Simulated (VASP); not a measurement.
# WSeS (m.b) in VASP: single point with PBEsol+D3(BJ)

Aim: the single point of WSeS (m.b) with PBEsol+D3(BJ).

All numbers are computed with VASP 6.6.1; they aren't measurements. Logs are shortened: lines on timing, memory, paths and dates and some standing lists are left out, and cuts for length are marked.

**1. The cell of the first run**

The cell holds a slab with vacuum, 3 atoms: a = 3.149 Å, b = 3.149 Å, c = 24.520 Å, α = 90.00°, β = 90.00°, γ = 120.00°.

**2. Single point, PBEsol+D3(BJ)**

Input file INCAR:

```
SYSTEM = WSeS
PREC = Accurate
ENCUT = 400
EDIFF = 1E-6
ISMEAR = 0
SIGMA = 0.04
LREAL = .FALSE.
LASPH = .TRUE.
NELM = 120
ALGO = Normal
ISIF = 2
LWAVE = .FALSE.
LCHARG = .TRUE.
LDIPOL = .TRUE.
IDIPOL = 3
DIPOL = 0.5 0.5 0.618
GGA = PS
IVDW = 12
LELF = .TRUE.
LVHAR = .TRUE.
LVACPOTAV = .TRUE.
NBANDS = 20
GGA_COMPAT = .FALSE.
NELMDL = -8
```

Input file KPOINTS:

```
Automatic mesh
0
G
  12 12 1
  0 0 0
```

Input file POSCAR:

```
WSeS
1.0
    3.1491105817      0.0000000000      0.0000000000
   -1.5745552909      2.7272097631      0.0000000000
    0.0000000000      0.0000000000     24.5200000000
S W Se
1 1 1
Direct
    0.0000000000      0.0000000000      0.5529670088
    0.3333333333      0.6666666667      0.6160273607
    0.0000000000      0.0000000000      0.6864103739
```

Potentials or basis: VASP PAW PBE potentials, release 64 (S, W_sv, Se).

Run with:

```bash
cat potpaw_PBE.64/S/POTCAR potpaw_PBE.64/W_sv/POTCAR potpaw_PBE.64/Se/POTCAR > POTCAR
mpirun -np 1 vasp_std > vasp.out
```

OUTCAR:

```text
SYSTEM = WSeS
   PREC = Accurate
   ENCUT = 400
   EDIFF = 1E-6
   ISMEAR = 0
   LREAL = .FALSE.
   LASPH = .TRUE.
   NELM = 120
   ISIF = 2
   GGA = PS
   IVDW = 12
   NELMDL = -8
 IVDW          = 12

 ion  position               nearest neighbor table
   1  0.000  0.000  0.553-   2 2.39   2 2.39   2 2.39
   2  0.333  0.667  0.616-   1 2.39   1 2.39   1 2.39   3 2.51   3 2.51   3 2.51
   3  0.000  0.000  0.686-   2 2.51   2 2.51   2 2.51

  LATTYP: Found a hexagonal cell.
 ALAT       =     3.1491105817
 C/A-ratio  =     7.7863254922

  Lattice vectors:

 A1 = (   3.1491105817,   0.0000000000,   0.0000000000)
 A2 = (  -1.5745552909,   2.7272097631,   0.0000000000)
 A3 = (   0.0000000000,   0.0000000000,  24.5200000000)

Analysis of symmetry for initial positions (statically):
=====================================================================
 Subroutine PRICEL returns:
 Original cell was already a primitive cell.

 Routine SETGRP: Setting up the symmetry group for a
 hexagonal supercell.

 Subroutine GETGRP returns: Found  6 space group operations
 (whereof  6 operations were pure point group operations)
 out of a pool of 24 trial point group operations.

The static configuration has the point symmetry C_3v.

Analysis of symmetry for dynamics (positions and initial velocities):
=====================================================================
 Subroutine PRICEL returns:
 Original cell was already a primitive cell.

 Routine SETGRP: Setting up the symmetry group for a
 hexagonal supercell.

 Subroutine GETGRP returns: Found  6 space group operations
 (whereof  6 operations were pure point group operations)
 out of a pool of 24 trial point group operations.

The dynamic configuration has the point symmetry C_3v.

 Subroutine INISYM returns: Found  6 space group operations
 (whereof  6 operations are pure point group operations),
 and found     1 'primitive' translations

----------------------------------------------------------------------------------------

                                     Primitive cell

  volume of cell :     210.5848

  direct lattice vectors                    reciprocal lattice vectors
     3.149110582  0.000000000  0.000000000     0.317549979  0.183337566  0.000000000
    -1.574555291  2.727209763  0.000000000     0.000000000  0.366675132  0.000000000
     0.000000000  0.000000000 24.520000000     0.000000000  0.000000000  0.040783034

  length of vectors
     3.149110582  3.149110582 24.520000000     0.366675132  0.366675132  0.040783034

  position of ions in fractional coordinates (direct lattice)
     0.000000000  0.000000000  0.552967009
     0.333333333  0.666666667  0.616027361
     0.000000000  0.000000000  0.686410374

  ion indices of the primitive-cell ions
   primitive index   ion index
                 1           1
                 2           2
                 3           3

----------------------------------------------------------------------------------------

 KPOINTS: Automatic mesh

Automatic generation of k-mesh.
 Grid dimensions read from file:
 generate k-points for:   12   12    1

 Generating k-lattice:

  Cartesian coordinates                     Fractional coordinates (reciprocal lattice)
     0.026462498  0.015278131  0.000000000     0.083333333  0.000000000  0.000000000
     0.000000000  0.030556261  0.000000000     0.000000000  0.083333333  0.000000000
     0.000000000  0.000000000  0.040783034     0.000000000  0.000000000  1.000000000

  Length of vectors
     0.030556261  0.030556261  0.040783034

  Shift w.r.t. Gamma in fractional coordinates (k-lattice)
     0.000000000  0.000000000  0.000000000

 Subroutine IBZKPT returns following result:
 ===========================================

 Found     19 irreducible k-points:

 Following reciprocal coordinates:
            Coordinates               Weight
  0.000000  0.000000  0.000000      1.000000
  0.083333  0.000000  0.000000      6.000000
  0.166667  0.000000  0.000000      6.000000
  0.250000  0.000000  0.000000      6.000000
  0.333333  0.000000  0.000000      6.000000
  0.416667  0.000000  0.000000      6.000000
[... 11 lines left out ...]
  0.333333  0.250000  0.000000     12.000000
  0.333333  0.333333  0.000000      2.000000
   k-points           NKPTS =     19   k-points in BZ     NKDIM =     19   number of bands    NBANDS=     20
   number of dos      NEDOS =    301   number of ions     NIONS =      3
   total plane-waves  NPLWV =  92160
   dimension x,y,z NGX =    24 NGY =   24 NGZ =  160
   dimension x,y,z NGXF=    48 NGYF=   48 NGZF=  320
   ions per type =               1   1   1
   NGX,Y,Z   is equivalent  to a cutoff of  12.67, 12.67, 10.85 a.u.
   NGXF,Y,Z  is equivalent  to a cutoff of  25.34, 25.34, 21.70 a.u.
 SYSTEM =  WSeS
   PREC   = accura    normal or accurate (medium, high low for compatibility)
   ISTART =      0    job   : 0-new  1-cont  2-samecut
   ICHARG =      2    charge: 1-file 2-atom 10-const
   ISPIN  =      1    spin polarized calculation?
   LNONCOLLINEAR =      F non collinear calculations
   LSORBIT =      F    spin-orbit coupling
   LASPH  =      T    aspherical Exc in radial PAW
   ENCUT  =  400.0 eV  29.40 Ry    5.42 a.u.   5.14  5.14 39.99*2*pi/ulx,y,z
   NELM   =    120;   NELMIN=  2; NELMDL= -8     # of ELM steps
   EDIFF  = 0.1E-05   stopping-criterion for ELM
   LREAL  =      F    real-space projection
   EDIFFG = 0.1E-04   stopping-criterion for IOM
   NSW    =      0    number of steps for IOM
   IBRION =     -1    ionic relax: 0-MD 1-quasi-New 2-CG
   NFREE  =      0    steps in history (QN), initial steepest desc. (CG)
   ISIF   =      2    stress and relaxation
   ISYM   =      2    0-nonsym 1-usesym 2-fastsym
   POTIM  = 0.5000    time-step for ionic-motion
   TEBEG  =    0.0;   TEEND  =   0.0 temperature during run
   PSTRESS=    0.0 pullay stress
   NELECT =      26.0000    total number of electrons
   NUPDOWN=      -1.0000    fix difference up-down
   EMIN   =  10.00;   EMAX   =-10.00  energy-range for DOS
   EFERMI =   0.00;   METHOD = LEGACY
   ISMEAR =     0;   SIGMA  =   0.04  broadening in eV -4-tet -1-fermi 0-gaus
   EFERMI_NEDOS =   21; number of points for ismear=-14 and -15
   IALGO  =     38    algorithm
   IMIX   =      4    mixing-type and parameters
     AMIX     =   0.40;   BMIX     =  1.00
     AMIX_MAG =   1.60;   BMIX_MAG =  1.00
  volume/ion in A,a.u.               =      70.19       473.70
  Fermi-wavevector in a.u.,A,eV,Ry     =   0.815186  1.540479  9.041466  0.664529
  Thomas-Fermi vector in A             =   1.925229
   LORBIT       =      0    0 simple, 1 ext, 2 COOP (PROOUT), +10 PAW based schemes
   GGA     = PS    functional components
   LHFCALC =     F    Hartree Fock is set to
   AEXX    =    0.0000 exact exchange contribution
   IVDW    =    12    specifies the selected vdW correction
   LEPSILON=     F    determine dielectric tensor
   LRPA    =     F    only Hartree local field effects (RPA)
 non-spin polarized calculation
 Gauss-broadening in eV      SIGMA  =   0.04
  energy-cutoff  :      400.00
  volume of cell :      210.58
 maximum number of plane-waves:      3854
 NGX is ok and might be reduce to    24
   NGX = 11   NGY = 11   NGZ = 79

 dipolmoment           0.000000      0.000000      0.000017 electrons x Angstroem

 number of electron      25.9999999 magnetization

 dipolmoment           0.000000      0.000000     -0.033086 electrons x Angstroem

 Free energy of the ion-electron system (eV)
  ---------------------------------------------------
  ext. energy  EPLUGINS =         0.00000000
  ---------------------------------------------------
  free energy    TOTEN  =       -24.17765830 eV

  energy without entropy =      -24.17765830  energy(sigma->0) =      -24.17765830

 E-fermi :  -1.9173     XC(G=0):  -3.3139

 val. band max:       -2.2527313749   @ k =   0.3333   0.3333   0.0000
 cond. band min:      -0.5041971380   @ k =   0.1667   0.1667   0.0000
 fundamental gap:      1.7485342369
 Fermi energy:        -1.9173124830

 k-point     1 :       0.0000    0.0000    0.0000
  band No.  band energies     occupation
      1     -76.0629      2.00000
      2     -40.3859      2.00000
      3     -40.1433      2.00000
      4     -40.1433      2.00000
      5     -17.3730      2.00000
      6     -15.7961      2.00000
[... 12 lines left out ...]
     19       3.0782      0.00000
     20       3.1573      0.00000

 k-point     2 :       0.0833    0.0000    0.0000
  band No.  band energies     occupation
      1     -76.0616      2.00000
      2     -40.3811      2.00000
      3     -40.1690      2.00000
      4     -40.1493      2.00000
      5     -17.2505      2.00000
      6     -15.7386      2.00000
[... 12 lines left out ...]
     19       3.2896      0.00000
     20       3.3208      0.00000

 k-point     3 :       0.1667    0.0000    0.0000
  band No.  band energies     occupation
      1     -76.0580      2.00000
      2     -40.3680      2.00000
      3     -40.2389      2.00000
      4     -40.1655      2.00000
      5     -16.8989      2.00000
      6     -15.5747      2.00000
[... 12 lines left out ...]
     19       3.7107      0.00000
     20       3.7656      0.00000

 k-point     4 :       0.2500    0.0000    0.0000
  band No.  band energies     occupation
      1     -76.0531      2.00000
      2     -40.3501      2.00000
      3     -40.3328      2.00000
      4     -40.1875      2.00000
      5     -16.3672      2.00000
      6     -15.3315      2.00000
[... 12 lines left out ...]
     19       4.3094      0.00000
     20       4.4240      0.00000

 k-point     5 :       0.3333    0.0000    0.0000
  band No.  band energies     occupation
      1     -76.0481      2.00000
      2     -40.4255      2.00000
      3     -40.3320      2.00000
      4     -40.2095      2.00000
      5     -15.7480      2.00000
      6     -15.0591      2.00000
[... 12 lines left out ...]
     19       4.6806      0.00000
     20       5.0524      0.00000

 k-point     6 :       0.4167    0.0000    0.0000
  band No.  band energies     occupation
      1     -76.0445      2.00000
      2     -40.4923      2.00000
      3     -40.3188      2.00000
      4     -40.2255      2.00000
      5     -15.2061      2.00000
      6     -14.8323      2.00000
[... 12 lines left out ...]
     19       4.9146      0.00000
     20       5.2231      0.00000

 k-point     7 :       0.5000    0.0000    0.0000
  band No.  band energies     occupation
      1     -76.0432      2.00000
      2     -40.5166      2.00000
      3     -40.3139      2.00000
      4     -40.2314      2.00000
      5     -14.9821      2.00000
      6     -14.7379      2.00000
[... 12 lines left out ...]
     19       5.1509      0.00000
     20       5.3665      0.00000
[... 162 lines left out ...]
 k-point    15 :       0.3333    0.1667    0.0000
  band No.  band energies     occupation
      1     -76.0432      2.00000
      2     -40.4700      2.00000
      3     -40.3140      2.00000
      4     -40.2799      2.00000
      5     -15.0180      2.00000
      6     -14.7266      2.00000
[... 12 lines left out ...]
     19       5.6294      0.00000
     20       6.2150      0.00000

 k-point    16 :       0.4167    0.1667    0.0000
  band No.  band energies     occupation
      1     -76.0420      2.00000
      2     -40.4861      2.00000
      3     -40.3098      2.00000
      4     -40.2901      2.00000
      5     -14.8238      2.00000
      6     -14.6339      2.00000
[... 12 lines left out ...]
     19       6.1385      0.00000
     20       6.6918      0.00000

 k-point    17 :       0.2500    0.2500    0.0000
  band No.  band energies     occupation
      1     -76.0432      2.00000
      2     -40.4479      2.00000
      3     -40.3140      2.00000
      4     -40.3027      2.00000
      5     -15.0298      2.00000
      6     -14.7226      2.00000
[... 12 lines left out ...]
     19       5.6743      0.00000
     20       5.9906      0.00000

 k-point    18 :       0.3333    0.2500    0.0000
  band No.  band energies     occupation
      1     -76.0414      2.00000
      2     -40.4522      2.00000
      3     -40.3404      2.00000
      4     -40.3074      2.00000
      5     -14.7334      2.00000
      6     -14.5693      2.00000
[... 12 lines left out ...]
     19       5.4172      0.00000
     20       6.6771      0.00000

 k-point    19 :       0.3333    0.3333    0.0000
  band No.  band energies     occupation
      1     -76.0407      2.00000
      2     -40.4219      2.00000
      3     -40.3863      2.00000
      4     -40.3049      2.00000
      5     -14.6339      2.00000
      6     -14.4989      2.00000
[... 12 lines left out ...]
     19       4.8383      0.00000
     20       6.9436      0.00000

------------------------ aborting loop because EDIFF is reached ----------------------------------------

 Edisp (eV)   -0.83353

 E8    (eV) :    -0.5722

  FORCE on cell =-STRESS in cart. coord.  units (eV):
  Direction    XX          YY          ZZ          XY          YZ          ZX
  --------------------------------------------------------------------------------------
  -------------------------------------------------------------------------------------
  Total       1.14608     1.14608     0.31137    -0.00000    -0.00000     0.00000
  in kB       8.71966     8.71966     2.36901    -0.00000    -0.00000     0.00000
  external pressure =        6.60 kB  Pullay stress =        0.00 kB

 VOLUME and BASIS-vectors are now :
 -----------------------------------------------------------------------------
  energy-cutoff  :      400.00
  volume of cell :      210.58
      direct lattice vectors                 reciprocal lattice vectors
     3.149110582  0.000000000  0.000000000     0.317549979  0.183337566  0.000000000
    -1.574555291  2.727209763  0.000000000     0.000000000  0.366675132  0.000000000
     0.000000000  0.000000000 24.520000000     0.000000000  0.000000000  0.040783034

 POSITION                                       TOTAL-FORCE (eV/Angst)
 -----------------------------------------------------------------------------------
      0.00000      0.00000     13.55875         0.000000      0.000000     -0.138600
     -0.00000      1.81814     15.10499        -0.000000      0.000000      0.064973
      0.00000      0.00000     16.83078         0.000000     -0.000000      0.073627
 -----------------------------------------------------------------------------------
    total drift:                                0.000000     -0.000000     -0.000214

  FREE ENERGIE OF THE ION-ELECTRON SYSTEM (eV)
  ---------------------------------------------------
  free  energy   TOTEN  =       -25.0111901049 eV

  energy  without entropy=      -25.0111901049  energy(sigma->0) =      -25.01119010

 vacuum level on the upper side and lower side of the slab         2.788         3.485
```

Run time: 1.8 min. Hardware: 1 thread of AMD EPYC 9R45 (Zen 5), shared host; peak memory 0.29 GiB.

Results:

```yaml
Free_energy: -25.0112 eV
Largest_force: 0.139 eV/Å
Band_gap_on_the_k_mesh: 1.75 eV, indirect (least direct gap 2.09 eV)
Dispersion_energy_per_atom: -0.278 eV
```

Forces on the atoms (eV/Å):
```
S    0.000  0.000 -0.139
W    0.000  0.000  0.065
Se   0.000  0.000  0.074
```

Caveat: the PAW data sets were made with another functional, which shifts forces and pressure a little; spin-orbit coupling is left out, which moves the levels of the heavy elements.
